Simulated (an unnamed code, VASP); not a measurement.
BaTiO3 in VASP and in the unnamed code

```
Ba Ti O
1.0
     4.00768    0.00000    0.00000
     0.00000    4.00768    0.00000
     0.00000    0.00000    4.00768
Ba Ti O
1 1 3
Direct
  0.50000 0.50000 0.50000
  0.00000 0.00000 0.00000
  0.50000 0.00000 0.00000
  0.00000 0.50000 0.00000
  0.00000 0.00000 0.50000
```

Alike in both runs: task relaxation of cell and atoms; functional r2SCAN; k mesh 8 × 8 × 8; occupations gaussian, width 0.02 eV; no spin polarisation.

|  | VASP | unnamed code |
| --- | --- | --- |
| version | VASP 6.6.1 | unnamed code |
| potentials or method | VASP PAW PBE potentials, release 64 (Ba_sv, Ti_sv, O) | scalar-relativistic, plane waves, PAW |
| plane-wave cutoff (eV) | 600 | 500 |
| valence electrons in the cell | 40 | 40 |

The unnamed code gave:

* gap on the k mesh at the Fermi level, each at its own relaxed structure (eV): 2.17
* relaxed volume (Å³/atom): 12.74
* relaxed length of the cell vector where the two differ most in proportion (Å): 3.994

Question: Which values does VASP return?

Answer: gap on the k mesh at the Fermi level, each at its own relaxed structure (eV): 2.13; relaxed volume (Å³/atom): 12.87; relaxed length of the cell vector where the two differ most in proportion (Å): 4.008.

VASP's potentials were made for PBE, not for r2SCAN.

Spin-orbit coupling is off throughout. Noted on VASP's run: the relaxation stopped at its first step, so nothing moved.

Run times:

- unnamed code: 7.7 s of wall time on 2 threads of an Intel Xeon 6975P-C (Granite Rapids), started by `dft run input.yaml --threads 2 --pin off --max-ram 5120MiB --backend cpu --events-out ev --progress --plain --runs-dir out`.

Each run was timed once on a shared host, so it is rough. The unnamed code's time covers its whole relaxation, of 4 steps. The unnamed code was a development build.
